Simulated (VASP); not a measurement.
# CrB5 (F-43m) in VASP: further runs, part 2 of 2

VASP 6.6.1. The steps go on from the part before.

## (3) Single point, PBE

INCAR reads:

```
PREC = Accurate
ENCUT = 520
EDIFF = 1E-7
ISMEAR = 0
SIGMA = 0.1
LREAL = False
LASPH = True
NELM = 100
ALGO = Normal
ISIF = 2
LWAVE = False
LCHARG = False
GGA = PE
NBANDS = 22
```

KPOINTS reads:

```
Automatic mesh
0
Gamma
  12 12 12
```

POSCAR reads:

```
CrB5
1.0
    0.0000000000      2.7019955287      2.7019955287
    2.7019955287      0.0000000000      2.7019955287
    2.7019955287      2.7019955287      0.0000000000
Cr B
1 5
Direct
    0.0000000000      0.0000000000      0.0000000000
    0.7500000000      0.7500000000      0.7500000000
    0.3754196300      0.3754196300      0.8737411099
    0.3754196300      0.8737411099      0.3754196300
    0.8737411099      0.3754196300      0.3754196300
    0.3754196300      0.3754196300      0.3754196300
```

Potentials or basis: VASP PAW PBE potentials, release 64 (Cr_pv, B).

The run is started by

```bash
cat potpaw_PBE.64/Cr_pv/POTCAR potpaw_PBE.64/B/POTCAR > POTCAR
mpirun -np 1 vasp_std > vasp.out
```

OUTCAR:

```text
PREC = Accurate
   ENCUT = 520
   EDIFF = 1E-7
   ISMEAR = 0
   LREAL = False
   LASPH = True
   NELM = 100
   ISIF = 2
   GGA = PE

 ion  position               nearest neighbor table
   1  0.000  0.000  0.000-   3 2.24   4 2.24   5 2.24   6 2.24   6 2.24   6 2.24   3 2.24   5 2.24
                             5 2.24   3 2.24   4 2.24   4 2.24   2 2.34   2 2.34   2 2.34   2 2.34
   2  0.750  0.750  0.750-   1 2.34   1 2.34   1 2.34   1 2.34
   3  0.375  0.375  0.874-   4 1.90   5 1.90   6 1.90   6 1.92   4 1.92   5 1.92   1 2.24   1 2.24
                             1 2.24
   4  0.375  0.874  0.375-   3 1.90   5 1.90   6 1.90   3 1.92   6 1.92   5 1.92   1 2.24   1 2.24
                             1 2.24
   5  0.874  0.375  0.375-   3 1.90   4 1.90   6 1.90   6 1.92   3 1.92   4 1.92   1 2.24   1 2.24
                             1 2.24
   6  0.375  0.375  0.375-   3 1.90   4 1.90   5 1.90   3 1.92   4 1.92   5 1.92   1 2.24   1 2.24
                             1 2.24

  LATTYP: Found a face centered cubic cell.
 ALAT       =     5.4039910574

  Lattice vectors:

 A1 = (   0.0000000000,   2.7019955287,   2.7019955287)
 A2 = (   2.7019955287,   0.0000000000,   2.7019955287)
 A3 = (   2.7019955287,   2.7019955287,   0.0000000000)

Analysis of symmetry for initial positions (statically):
=====================================================================
 Subroutine PRICEL returns:
 Original cell was already a primitive cell.

 Routine SETGRP: Setting up the symmetry group for a
 face centered cubic supercell.

 Subroutine GETGRP returns: Found 24 space group operations
 (whereof 24 operations were pure point group operations)
 out of a pool of 48 trial point group operations.

The static configuration has the point symmetry T_d .

Analysis of symmetry for dynamics (positions and initial velocities):
=====================================================================
 Subroutine PRICEL returns:
 Original cell was already a primitive cell.

 Routine SETGRP: Setting up the symmetry group for a
 face centered cubic supercell.

 Subroutine GETGRP returns: Found 24 space group operations
 (whereof 24 operations were pure point group operations)
 out of a pool of 48 trial point group operations.

The dynamic configuration has the point symmetry T_d .

 Subroutine INISYM returns: Found 24 space group operations
 (whereof 24 operations are pure point group operations),
 and found     1 'primitive' translations

----------------------------------------------------------------------------------------

                                     Primitive cell

  volume of cell :      39.4533

  direct lattice vectors                    reciprocal lattice vectors
     0.000000000  2.701995529  2.701995529    -0.185048419  0.185048419  0.185048419
     2.701995529  0.000000000  2.701995529     0.185048419 -0.185048419  0.185048419
     2.701995529  2.701995529  0.000000000     0.185048419  0.185048419 -0.185048419

  length of vectors
     3.821198722  3.821198722  3.821198722     0.320513263  0.320513263  0.320513263

  position of ions in fractional coordinates (direct lattice)
     0.000000000  0.000000000  0.000000000
     0.750000000  0.750000000  0.750000000
     0.375419630  0.375419630  0.873741110
[... 42 lines left out ...]
  0.083333  0.000000  0.000000      8.000000
  0.166667  0.000000  0.000000      8.000000
  0.250000  0.000000  0.000000      8.000000
  0.333333  0.000000  0.000000      8.000000
  0.416667  0.000000  0.000000      8.000000
[... 16 lines left out ...]
  0.500000  0.166667  0.000000     24.000000
 -0.416667  0.166667  0.000000     24.000000
 [... further k-points ...]
   k-points           NKPTS =     72   k-points in BZ     NKDIM =     72   number of bands    NBANDS=     22
   number of dos      NEDOS =    301   number of ions     NIONS =      6
   total plane-waves  NPLWV =  21952
   dimension x,y,z NGX =    28 NGY =   28 NGZ =   28
   dimension x,y,z NGXF=    56 NGYF=   56 NGZF=   56
   ions per type =               1   5
   NGX,Y,Z   is equivalent  to a cutoff of  12.18, 12.18, 12.18 a.u.
   NGXF,Y,Z  is equivalent  to a cutoff of  24.36, 24.36, 24.36 a.u.
 SYSTEM =  unknown system
   PREC   = accura    normal or accurate (medium, high low for compatibility)
   ISTART =      0    job   : 0-new  1-cont  2-samecut
   ICHARG =      2    charge: 1-file 2-atom 10-const
   ISPIN  =      1    spin polarized calculation?
   LNONCOLLINEAR =      F non collinear calculations
   LSORBIT =      F    spin-orbit coupling
   LASPH  =      T    aspherical Exc in radial PAW
   ENCUT  =  520.0 eV  38.22 Ry    6.18 a.u.   7.10  7.10  7.10*2*pi/ulx,y,z
   NELM   =    100;   NELMIN=  2; NELMDL= -5     # of ELM steps
   EDIFF  = 0.1E-06   stopping-criterion for ELM
   LREAL  =      F    real-space projection
   EDIFFG = 0.1E-05   stopping-criterion for IOM
   NSW    =      0    number of steps for IOM
   IBRION =     -1    ionic relax: 0-MD 1-quasi-New 2-CG
   NFREE  =      0    steps in history (QN), initial steepest desc. (CG)
   ISIF   =      2    stress and relaxation
   ISYM   =      2    0-nonsym 1-usesym 2-fastsym
   POTIM  = 0.5000    time-step for ionic-motion
   TEBEG  =    0.0;   TEEND  =   0.0 temperature during run
   PSTRESS=    0.0 pullay stress
   NELECT =      27.0000    total number of electrons
   NUPDOWN=      -1.0000    fix difference up-down
   EMIN   =  10.00;   EMAX   =-10.00  energy-range for DOS
   EFERMI =   0.00;   METHOD = LEGACY
   ISMEAR =     0;   SIGMA  =   0.10  broadening in eV -4-tet -1-fermi 0-gaus
   EFERMI_NEDOS =   21; number of points for ismear=-14 and -15
   IALGO  =     38    algorithm
   IMIX   =      4    mixing-type and parameters
     AMIX     =   0.40;   BMIX     =  1.00
     AMIX_MAG =   1.60;   BMIX_MAG =  1.00
  volume/ion in A,a.u.               =       6.58        44.37
  Fermi-wavevector in a.u.,A,eV,Ry     =   1.442674  2.726258 28.317908  2.081308
  Thomas-Fermi vector in A             =   2.561167
   LORBIT       =      0    0 simple, 1 ext, 2 COOP (PROOUT), +10 PAW based schemes
   GGA     = PE    functional components
   LHFCALC =     F    Hartree Fock is set to
   AEXX    =    0.0000 exact exchange contribution
   IVDW    =     0    specifies the selected vdW correction
   LEPSILON=     F    determine dielectric tensor
   LRPA    =     F    only Hartree local field effects (RPA)
 non-spin polarized calculation
 Gauss-broadening in eV      SIGMA  =   0.10
  energy-cutoff  :      520.00
  volume of cell :       39.45
 maximum number of plane-waves:      1074
   NGX = 15   NGY = 15   NGZ = 15

 number of electron      26.9999998 magnetization

 Free energy of the ion-electron system (eV)
  ---------------------------------------------------
  ext. energy  EPLUGINS =         0.00000000
  ---------------------------------------------------
  free energy    TOTEN  =       -39.99697551 eV

  energy without entropy =      -39.98615690  energy(sigma->0) =      -39.99156621

 E-fermi :  11.3074     XC(G=0): -13.3875

 val. band max:       11.3020074965   @ k =  -0.3333   0.5000   0.1667
 cond. band min:      11.3196907630   @ k =  -0.4167   0.3333   0.1667
 fundamental gap:      0.0176832665
 Fermi energy:        11.3073752643

 k-point     1 :       0.0000    0.0000    0.0000
  band No.  band energies     occupation
      1     -32.1118      2.00000
      2     -32.1118      2.00000
      3     -32.1118      2.00000
      4      -6.2998      2.00000
      5       1.5645      2.00000
      6       3.4452      2.00000
[... 589 lines left out ...]
     21      16.8724      0.00000
     22      18.2063      0.00000

 [... further k-points ...]

------------------------ aborting loop because EDIFF is reached ----------------------------------------

  FORCE on cell =-STRESS in cart. coord.  units (eV):
  Direction    XX          YY          ZZ          XY          YZ          ZX
  --------------------------------------------------------------------------------------
  -------------------------------------------------------------------------------------
  Total       -0.0280952     -0.0280952     -0.0280952     -0.0000000     -0.0000000     -0.0000000
  in kB       -1.1409314     -1.1409314     -1.1409314     -0.0000000     -0.0000000     -0.0000000
  external PRESSURE =      -1.1409314 kB  Pullay stress =       0.0000000 kB

 VOLUME and BASIS-vectors are now :
 -----------------------------------------------------------------------------
  energy-cutoff  :      520.00
  volume of cell :       39.45
      direct lattice vectors                 reciprocal lattice vectors
     0.000000000  2.701995529  2.701995529    -0.185048419  0.185048419  0.185048419
     2.701995529  0.000000000  2.701995529     0.185048419 -0.185048419  0.185048419
     2.701995529  2.701995529  0.000000000     0.185048419  0.185048419 -0.185048419

 POSITION                                       TOTAL-FORCE (eV/Angst)
 -----------------------------------------------------------------------------------
      0.00000      0.00000      0.00000         0.000000      0.000000      0.000000
      4.05299      4.05299      4.05299         0.000000      0.000000      0.000000
      3.37523      3.37523      2.02876        -0.000938     -0.000938      0.000938
      3.37523      2.02876      3.37523        -0.000938      0.000938     -0.000938
      2.02876      3.37523      3.37523         0.000938     -0.000938     -0.000938
      2.02876      2.02876      2.02876         0.000938      0.000938      0.000938
 -----------------------------------------------------------------------------------
    total drift:                                0.000001      0.000001      0.000001

  FREE ENERGIE OF THE ION-ELECTRON SYSTEM (eV)
  ---------------------------------------------------
  free  energy   TOTEN  =       -39.9969755131 eV

  energy  without entropy=      -39.9861569044  energy(sigma->0) =      -39.99156621
```

stdout:

```text
POSCAR found type information on POSCAR CrB
 POSCAR found :  2 types and       6 ions
 scaLAPACK will be used
 LDA part: xc-table for (Slater+PW92), standard interpolation
 POSCAR, INCAR and KPOINTS ok, starting setup
 FFT: planning ... GRIDC
 FFT: planning ... GRID_SOFT
 FFT: planning ... GRID
 WAVECAR not read
 entering main loop
```

Wall time 1.9 min (1 thread of Intel Xeon 8259CL, shared host); peak memory 0.19 GiB.

Results:

```
Free energy            : -39.9970 eV
Pressure               : -0.1 GPa
Band gap on the k mesh : zero (an odd number of electrons rules out a gap without spin polarisation)
```

Caveat: the run has no spin polarisation. Spin polarisation is off, so any magnetic state and its effect on volume and gap are missing.

The gap in the log of VASP goes by the Fermi energy; the results here count the filled bands.